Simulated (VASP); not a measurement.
Wanted: the native input for a VASP 6.6.1 run.

- Task: single point
- Functional: LDA
- Potentials or basis: VASP PAW LDA potentials, release 64 (C)
- Cutoff: 520 eV
- k mesh: 21 × 21 × 1
- Occupations: gaussian, width 0.1 eV
- Spin: no spin polarisation
- Dipole correction: yes
- Further INCAR settings: ALGO = Normal; EDIFF = 1e-06; NBANDS = 11; NELMDL = -8

The structure of C lies in POSCAR:

```
C
1.0
    2.5770000000      0.0000000000      0.0000000000
   -1.2885000000      2.2317474656      0.0000000000
    0.0000000000      0.0000000000     28.0000000000
C
2
Direct
    0.3333333333      0.6666666667      0.5127500000
    0.6666666667      0.3333333333      0.4872500000
```

The input as run:

INCAR

```
PREC = Accurate
ENCUT = 520
EDIFF = 1E-6
ISMEAR = 0
SIGMA = 0.1
LREAL = F
LASPH = T
NELM = 120
ALGO = Normal
ISIF = 2
LWAVE = F
LCHARG = F
LDIPOL = T
IDIPOL = 3
DIPOL = 0.5 0.5 0.500
GGA = CA
NBANDS = 11
GGA_COMPAT = F
NELMDL = -8
```

KPOINTS

```
regular mesh
0
Gamma
  21 21 1
```

Potentials or basis: VASP PAW LDA potentials, release 64 (C).

Command:

```sh
$ cat potpaw_LDA.64/C/POTCAR > POTCAR
$ mpirun -np 1 vasp_std > vasp.out
```

It gave:

The largest force is 10.847 eV/Å and the band gap on the k mesh is zero (bands 4 and 5 overlap by 0.77 eV).

Wall time 2.4 min on 1 thread of Intel Xeon 8481C, with other jobs on the host, peak memory 0.25 GiB.
